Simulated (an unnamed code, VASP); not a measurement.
**Two plane-wave programs on Zr3H**

```
Zr H
1.0
     5.62519    0.00000    0.00000
    -2.81259    4.87155    0.00000
     0.00000    0.00000    5.22029
Zr H
6 2
Cartesian
  1.8858 3.2663 0.0000
  3.7716 0.0000 2.6101
  -1.8858 3.2663 2.6101
  0.9268 1.6053 2.6101
  -0.9268 1.6053 0.0000
  1.8536 0.0000 0.0000
  0.0000 3.2477 1.3051
  2.8126 1.6239 3.9152
```

Alike in both runs: functional PBE; k mesh 4 × 4 × 3; occupations gaussian, width 0.2 eV; no spin polarisation.

The unnamed code relaxed the structure, and its values are those at the end. VASP's run is a single point on that final structure, the one shown.

```csv
,VASP,unnamed code
version,VASP 6.6.1,unnamed code
potentials or method,"VASP PAW PBE potentials, release 64 (Zr_sv, H)","scalar-relativistic, plane waves, PAW"
plane-wave cutoff (eV),520,420
valence electrons in the cell,74,74
```

```tsv
	VASP	unnamed code	unnamed code less VASP
gap on the k mesh at the Fermi level (eV)	none	none	-
pressure (GPa)	0.2	0.1	-0.01
rms of the force components (eV/Å)	0.008	0.008	+0.0004
```

A gap of «none» marks a metal or a gap that the smearing closes.

The k mesh is coarse, so the values compare programs but aren't converged.

How long it took:

- unnamed code: 13 s of wall time on 1 thread of an Intel Xeon 6975P-C (Granite Rapids), started by `dft run input.yaml --threads 1 --pin off --max-ram 2560MiB --backend cpu --events-out ev --progress --plain --runs-dir out`.

Each run was timed once on a shared host, so it is rough. The unnamed code's time covers its whole relaxation, of 5 steps. The unnamed code was a development build. These times show the scale of the cost.
